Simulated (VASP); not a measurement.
Set up this calculation in VASP 6.6.1, as the native input.

* Task: single point
* Functional: LDA
* Potentials or basis: VASP PAW LDA potentials, release 64 (Tl_d, Bi_d)
* Cutoff: 500 eV
* k mesh: 4 × 4 × 4
* Occupations: gaussian, width 0.05 eV
* Spin: no spin polarisation
* Dipole correction: no
* Further INCAR settings: ALGO = Normal; EDIFF = 1e-06; NBANDS = 21

The structure of TlBi lies in POSCAR:

```
TlBi
1.0
    4.2388559256      0.0000000000      0.0000000000
    0.0000000000      4.2388559256      0.0000000000
    0.0000000000      0.0000000000      4.2388559256
Tl Bi
1 1
Direct
    0.0000000000      0.0000000000      0.0000000000
    0.5000000000      0.5000000000      0.5000000000
```

These files were run (other wordings do the same):

INCAR

```
SYSTEM = TlBi
PREC = Accurate
ENCUT = 500
EDIFF = 1E-6
ISMEAR = 0
SIGMA = 0.05
LREAL = .False.
LASPH = .True.
NELM = 120
ALGO = Normal
ISIF = 2
LWAVE = .False.
LCHARG = .False.
GGA = CA
NBANDS = 21
GGA_COMPAT = .False.
```

KPOINTS

```
regular mesh
0
Gamma
  4 4 4
  0 0 0
```

Potentials or basis: VASP PAW LDA potentials, release 64 (Tl_d, Bi_d).

Command:

```bash
$ cat potpaw_LDA.64/Tl_d/POTCAR potpaw_LDA.64/Bi_d/POTCAR > POTCAR
$ mpirun -np 1 vasp_std > vasp.out
```

Results of the run:

| Property | Result |
| --- | --- |
| Pressure | -7.2 GPa |
| Band gap on the k mesh | zero (bands 14 and 15 overlap by 2.27 eV) |

Caveat: the k points lie up to 0.37 Å⁻¹ apart, too coarse for converged energies and pressures of a metal; spin-orbit coupling is left out, which moves the levels of the heavy elements.

Run time: 5.2 s on 1 thread of Intel Xeon 8481C, with other jobs on the host, peak memory 0.16 GiB.
